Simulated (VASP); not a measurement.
# Ti2O in VASP: further runs

The runs below take Ti2O through single point, with r2SCAN.

All numbers are computed with VASP 6.6.1; they aren't measurements. Logs are shortened: lines on timing, memory, paths and dates and some standing lists are left out, and cuts for length are marked.

### 1 The cell of the first run

The structure is trigonal, space group P-3m1 (No. 164). The conventional cell has a = 2.919 Å, b = 2.919 Å, c = 4.713 Å, α = 90.00°, β = 90.00°, γ = 120.00°. Within 2.8 Å of Ti (site symmetry 3m) lie 3 O at 2.14 Å and 3 Ti at 2.68 Å. O (site symmetry -3m) has 6 Ti at 2.14 Å within 2.8 Å.

### 2 Single point, r2SCAN

POSCAR reads:

```
Ti2O
1.0
    2.9193980238      0.0000000000      0.0000000000
   -1.4596990119      2.5282728524      0.0000000000
    0.0000000000      0.0000000000      4.7130000000
Ti O
2 1
Direct
    0.6666666667      0.3333333333      0.2787400000
    0.3333333333      0.6666666667      0.7212600000
    0.0000000000      0.0000000000      0.0000000000
```

INCAR.step1 reads:

```
  PREC = Accurate
  ENCUT = 1480
  ISMEAR = 0
  SIGMA = 0.1
  LREAL = F
  LASPH = T
  NELM = 120
  NBANDS = 22
  GGA = PE
  ALGO = Normal
  EDIFF = 1E-5
  LWAVE = T
  LCHARG = F
  GGA_COMPAT = F
```

INCAR.step2 reads:

```
  PREC = Accurate
  ENCUT = 1480
  EDIFF = 1E-6
  ISMEAR = 0
  SIGMA = 0.1
  LREAL = F
  LASPH = T
  NELM = 120
  ALGO = Normal
  ISIF = 2
  LWAVE = F
  LCHARG = F
  METAGGA = R2SCAN
  LMIXTAU = T
  NBANDS = 22
  ISTART = 1
  GGA_COMPAT = F
```

KPOINTS reads:

```
regular mesh
0
Gamma
  6 6 2
```

Potentials or basis: VASP PAW PBE potentials, release 64 (Ti_sv, O_h).

Command:

```
> cat potpaw_PBE.64/Ti_sv/POTCAR potpaw_PBE.64/O_h/POTCAR > POTCAR
> cp INCAR.step1 INCAR
> mpirun -np 1 vasp_std > vasp.out
> cp INCAR.step2 INCAR
> mpirun -np 1 vasp_std > vasp.out
```

OUTCAR:

```text
PREC = Accurate
   ENCUT = 1480
   EDIFF = 1E-6
   ISMEAR = 0
   LREAL = F
   LASPH = T
   NELM = 120
   ISIF = 2
   METAGGA = R2SCAN
   ISTART = 1

 ion  position               nearest neighbor table
   1  0.667  0.333  0.279-   3 2.14   3 2.14   3 2.14   2 2.68   2 2.68   2 2.68
   2  0.333  0.667  0.721-   3 2.14   3 2.14   3 2.14   1 2.68   1 2.68   1 2.68
   3  0.000  0.000  0.000-   1 2.14   2 2.14   1 2.14   2 2.14   1 2.14   2 2.14

  LATTYP: Found a hexagonal cell.
 ALAT       =     2.9193980238
 C/A-ratio  =     1.6143739091

  Lattice vectors:

 A1 = (   2.9193980238,   0.0000000000,   0.0000000000)
 A2 = (  -1.4596990119,   2.5282728524,   0.0000000000)
 A3 = (   0.0000000000,   0.0000000000,   4.7130000000)

Analysis of symmetry for initial positions (statically):
=====================================================================
 Subroutine PRICEL returns:
 Original cell was already a primitive cell.

 Routine SETGRP: Setting up the symmetry group for a
 hexagonal supercell.

 Subroutine GETGRP returns: Found 12 space group operations
 (whereof 12 operations were pure point group operations)
 out of a pool of 24 trial point group operations.

The static configuration has the point symmetry D_3d.

Analysis of symmetry for dynamics (positions and initial velocities):
=====================================================================
 Subroutine PRICEL returns:
 Original cell was already a primitive cell.

 Routine SETGRP: Setting up the symmetry group for a
 hexagonal supercell.

 Subroutine GETGRP returns: Found 12 space group operations
 (whereof 12 operations were pure point group operations)
 out of a pool of 24 trial point group operations.

The dynamic configuration has the point symmetry D_3d.

 Subroutine INISYM returns: Found 12 space group operations
 (whereof 12 operations are pure point group operations),
 and found     1 'primitive' translations

----------------------------------------------------------------------------------------

                                     Primitive cell

[... 72 lines left out ...]
   PREC   = accura    normal or accurate (medium, high low for compatibility)
   ISTART =      1    job   : 0-new  1-cont  2-samecut
   ICHARG =      0    charge: 1-file 2-atom 10-const
   ISPIN  =      1    spin polarized calculation?
   LNONCOLLINEAR =      F non collinear calculations
   LSORBIT =      F    spin-orbit coupling
   LASPH  =      T    aspherical Exc in radial PAW
   ENCUT  = 1480.0 eV 108.78 Ry   10.43 a.u.   9.16  9.16 14.78*2*pi/ulx,y,z
   NELM   =    120;   NELMIN=  2; NELMDL=  0     # of ELM steps
   EDIFF  = 0.1E-05   stopping-criterion for ELM
   LREAL  =      F    real-space projection
   EDIFFG = 0.1E-04   stopping-criterion for IOM
   NSW    =      0    number of steps for IOM
   IBRION =     -1    ionic relax: 0-MD 1-quasi-New 2-CG
   NFREE  =      0    steps in history (QN), initial steepest desc. (CG)
   ISIF   =      2    stress and relaxation
   ISYM   =      2    0-nonsym 1-usesym 2-fastsym
   POTIM  = 0.5000    time-step for ionic-motion
   TEBEG  =    0.0;   TEEND  =   0.0 temperature during run
   PSTRESS=    0.0 pullay stress
   NELECT =      30.0000    total number of electrons
   NUPDOWN=      -1.0000    fix difference up-down
   EMIN   =  10.00;   EMAX   =-10.00  energy-range for DOS
   EFERMI =   0.00;   METHOD = LEGACY
   ISMEAR =     0;   SIGMA  =   0.10  broadening in eV -4-tet -1-fermi 0-gaus
   EFERMI_NEDOS =   21; number of points for ismear=-14 and -15
   IALGO  =     38    algorithm
   IMIX   =      4    mixing-type and parameters
     AMIX     =   0.40;   BMIX     =  1.00
     AMIX_MAG =   1.60;   BMIX_MAG =  1.00
  volume/ion in A,a.u.               =      11.60        78.25
  Fermi-wavevector in a.u.,A,eV,Ry     =   1.558274  2.944710 33.037889  2.428216
  Thomas-Fermi vector in A             =   2.661802
   LORBIT       =      0    0 simple, 1 ext, 2 COOP (PROOUT), +10 PAW based schemes
   METAGGA = R2SCAN    functional components
   LHFCALC =     F    Hartree Fock is set to
   AEXX    =    0.0000 exact exchange contribution
   IVDW    =     0    specifies the selected vdW correction
   LEPSILON=     F    determine dielectric tensor
   LRPA    =     F    only Hartree local field effects (RPA)
 non-spin polarized calculation
 Gauss-broadening in eV      SIGMA  =   0.10
  energy-cutoff  :     1480.00
  volume of cell :       34.79
 maximum number of plane-waves:      4530
 NGX is ok and might be reduce to    40

 number of electron      30.0000000 magnetization

 Free energy of the ion-electron system (eV)
  ---------------------------------------------------
  ext. energy  EPLUGINS =         0.00000000
  ---------------------------------------------------
  free energy    TOTEN  =       -37.80602008 eV

  energy without entropy =      -37.80263722  energy(sigma->0) =      -37.80432865

 E-fermi :  10.8132     XC(G=0): -13.3905

 val. band max:       10.7480068142   @ k =   0.1667   0.0000   0.0000
 cond. band min:      10.9413749091   @ k =   0.0000   0.0000   0.5000
 fundamental gap:      0.1933680949
 Fermi energy:        10.8131638967

 k-point     1 :       0.0000    0.0000    0.0000
  band No.  band energies     occupation
      1     -48.8010      2.00000
      2     -48.6123      2.00000
      3     -24.5159      2.00000
      4     -23.7073      2.00000
      5     -23.7073      2.00000
      6     -23.5957      2.00000
[... 339 lines left out ...]
     21      14.2942      0.00000
     22      14.3140      0.00000

------------------------ aborting loop because EDIFF is reached ----------------------------------------

  FORCE on cell =-STRESS in cart. coord.  units (eV):
  Direction    XX          YY          ZZ          XY          YZ          ZX
  --------------------------------------------------------------------------------------
  -------------------------------------------------------------------------------------
  Total        1.5003094      1.5003094      3.4064529      0.0000000      0.0000000     -0.0000000
  in kB       69.0997910     69.0997910    156.8910888      0.0000000      0.0000000     -0.0000000
  external PRESSURE =      98.3635569 kB  Pullay stress =       0.0000000 kB

 VOLUME and BASIS-vectors are now :
 -----------------------------------------------------------------------------
  energy-cutoff  :     1480.00
  volume of cell :       34.79
      direct lattice vectors                 reciprocal lattice vectors
     2.919398024  0.000000000  0.000000000     0.342536369  0.197763465  0.000000000
    -1.459699012  2.528272852  0.000000000     0.000000000  0.395526930  0.000000000
     0.000000000  0.000000000  4.713000000     0.000000000  0.000000000  0.212179079

 POSITION                                       TOTAL-FORCE (eV/Angst)
 -----------------------------------------------------------------------------------
      1.45970      0.84276      1.31370         0.000000     -0.000000     -0.994082
     -0.00000      1.68552      3.39930        -0.000000      0.000000      0.994082
      0.00000      0.00000      0.00000        -0.000000      0.000000      0.000000
 -----------------------------------------------------------------------------------
    total drift:                               -0.000000     -0.000000     -0.000000

  FREE ENERGIE OF THE ION-ELECTRON SYSTEM (eV)
  ---------------------------------------------------
  free  energy   TOTEN  =       -37.8060200815 eV

  energy  without entropy=      -37.8026372157  energy(sigma->0) =      -37.80432865
```

OUTCAR.step1:

```text
PREC = Accurate
   ENCUT = 1480
   ISMEAR = 0
   LREAL = F
[... 564 lines left out ...]
      1.45970      0.84276      1.31370         0.000000     -0.000000     -1.050609
     -0.00000      1.68552      3.39930        -0.000000      0.000000      1.050609
      0.00000      0.00000      0.00000        -0.000000      0.000000      0.000000
 -----------------------------------------------------------------------------------
    total drift:                               -0.000000     -0.000000     -0.000000

  FREE ENERGIE OF THE ION-ELECTRON SYSTEM (eV)
  ---------------------------------------------------
  free  energy   TOTEN  =       -25.9604822396 eV

  energy  without entropy=      -25.9566544690  energy(sigma->0) =      -25.95856835
```

OSZICAR.step1:

```text
N       E                     dE             d eps       ncg     rms          rms(c)
DAV:   1     0.476820435463E+03    0.47682E+03   -0.28272E+04   616   0.351E+03
DAV:   2     0.447790522622E+02   -0.43204E+03   -0.41644E+03   640   0.725E+02
DAV:   3    -0.259572622801E+02   -0.70736E+02   -0.67344E+02  1072   0.197E+02
DAV:   4    -0.297953695693E+02   -0.38381E+01   -0.38115E+01   784   0.523E+01
DAV:   5    -0.300165966795E+02   -0.22123E+00   -0.22110E+00   872   0.951E+00    0.177E+01
DAV:   6    -0.261398601814E+02    0.38767E+01   -0.19426E+01   830   0.436E+01    0.583E+00
DAV:   7    -0.259554229068E+02    0.18444E+00   -0.16754E+00   856   0.101E+01    0.337E+00
DAV:   8    -0.259560746645E+02   -0.65176E-03   -0.31053E-01   828   0.460E+00    0.100E+00
DAV:   9    -0.259591206469E+02   -0.30460E-02   -0.54533E-02   944   0.201E+00    0.602E-01
DAV:  10    -0.259605348973E+02   -0.14143E-02   -0.13319E-02   874   0.110E+00    0.756E-02
DAV:  11    -0.259604923347E+02    0.42563E-04   -0.99776E-04   828   0.370E-01    0.540E-02
DAV:  12    -0.259604885170E+02    0.38176E-05   -0.16709E-04   782   0.121E-01    0.143E-02
DAV:  13    -0.259604822396E+02    0.62774E-05   -0.75493E-06   356   0.393E-02
   1 F= -.25960482E+02 E0= -.25958568E+02  d E =-.382777E-02
```

Wall time 6.1 min (1 thread of AMD EPYC 7R43 (Zen 3), shared host); peak memory 0.32 GiB.

What came out:

* Free energy: -37.8060 eV
* Pressure: 9.8 GPa
* Largest force: 0.994 eV/Å
* Band gap on the k mesh: zero (bands 15 and 16 overlap by 0.85 eV)

Forces in eV/Å, atoms in the order of the input:
```
Ti   0.000  0.000 -0.994
Ti   0.000  0.000  0.994
O    0.000  0.000  0.000
```

Stress tensor (GPa, compression positive):
```
 6.91  0.00  0.00
 0.00  6.91  0.00
 0.00  0.00 15.69
```

Levels at points of the mesh, in eV from the Fermi level:
| k point | band 11 | band 12 | band 13 | band 14 | band 15 | band 16 | band 17 | band 18 | band 19 | band 20 |
| --- | --- | --- | --- | --- | --- | --- | --- | --- | --- | --- |
| (0.00, 0.00, 0.00) | -6.23 | -6.23 | -4.11 | -0.62 | 0.41 | 0.46 | 0.46 | 0.98 | 0.98 | 1.50 |
| (0.50, 0.00, 0.00) | -7.38 | -6.76 | -2.96 | -1.66 | -0.72 | 1.30 | 1.74 | 3.10 | 3.21 | 3.22 |
| (0.00, 0.00, 0.50) | -6.32 | -6.32 | -2.20 | -1.98 | 0.13 | 0.13 | 1.42 | 2.01 | 2.01 | 2.47 |
| (0.50, 0.00, 0.50) | -7.40 | -6.66 | -1.78 | -1.66 | -0.82 | -0.44 | 0.85 | 3.08 | 3.18 | 3.34 |

Caveat: the k points lie up to 0.67 Å⁻¹ apart, too coarse for converged energies and pressures of a metal; the PAW data sets were made with another functional, which shifts forces and pressure a little.

### 3 Single point, r2SCAN

POSCAR is that of step 2.

INCAR.step1 reads:

```
  ALGO = Normal
  EDIFF = 1E-5
  ENCUT = 660
  GGA = PE
  GGA_COMPAT = False
  ISMEAR = 1
  LASPH = True
  LCHARG = False
  LREAL = False
  LWAVE = True
  NBANDS = 22
  NELM = 120
  PREC = Accurate
  SIGMA = 0.3
```

INCAR.step2 reads:

```
  ALGO = Normal
  EDIFF = 1E-6
  ENCUT = 660
  GGA_COMPAT = False
  ISIF = 2
  ISMEAR = 1
  ISTART = 1
  LASPH = True
  LCHARG = False
  LMIXTAU = True
  LREAL = False
  LWAVE = False
  METAGGA = R2SCAN
  NBANDS = 22
  NELM = 120
  PREC = Accurate
  SIGMA = 0.3
```

KPOINTS reads:

```
k-points
0
Gamma
  18 18 10
```

Potentials or basis: VASP PAW PBE potentials, release 64 (Ti_sv, O).

Command:

```
> cat potpaw_PBE.64/Ti_sv/POTCAR potpaw_PBE.64/O/POTCAR > POTCAR
> cp INCAR.step1 INCAR
> mpirun -np 1 vasp_std > vasp.out
> cp INCAR.step2 INCAR
> mpirun -np 1 vasp_std > vasp.out
```

Wall time 8.4 min (1 thread of Intel Xeon 6975P-C (Granite Rapids), shared host); peak memory 0.41 GiB.

The run converged. Its results:

| Property | Result |
| --- | --- |
| Free energy | -37.7689 eV |
| Pressure | 10.0 GPa |
| Largest force | 1.001 eV/Å |
| Band gap on the k mesh | zero (bands 15 and 16 overlap by 0.96 eV) |

Forces in eV/Å, atoms in the order of the input:
```
Ti   0.000  0.000 -1.001
Ti   0.000  0.000  1.001
O    0.000  0.000  0.000
```

Stress tensor (GPa, compression positive):
```
 7.34  0.00  0.00
 0.00  7.34  0.00
 0.00  0.00 15.18
```

Levels at points of the mesh, in eV from the Fermi level:
```csv
k point,band 11,band 12,band 13,band 14,band 15,band 16,band 17,band 18,band 19,band 20
"(0.00, 0.00, 0.00)",-6.28,-6.28,-4.15,-0.66,0.37,0.42,0.42,0.94,0.94,1.45
"(0.50, 0.00, 0.00)",-7.43,-6.81,-3.01,-1.70,-0.76,1.25,1.70,3.05,3.17,3.17
"(0.00, 0.00, 0.50)",-6.37,-6.37,-2.24,-2.03,0.08,0.08,1.38,1.97,1.97,2.42
"(0.50, 0.00, 0.50)",-7.46,-6.72,-1.82,-1.70,-0.86,-0.48,0.81,3.04,3.13,3.30
```

Caveat: the stress differs along the axes, from 7 to 15 GPa; the PAW data sets were made with another functional, which shifts forces and pressure a little.

[end of part 1 of 2]

The gap in the log of VASP goes by the Fermi energy; the results here count the filled bands.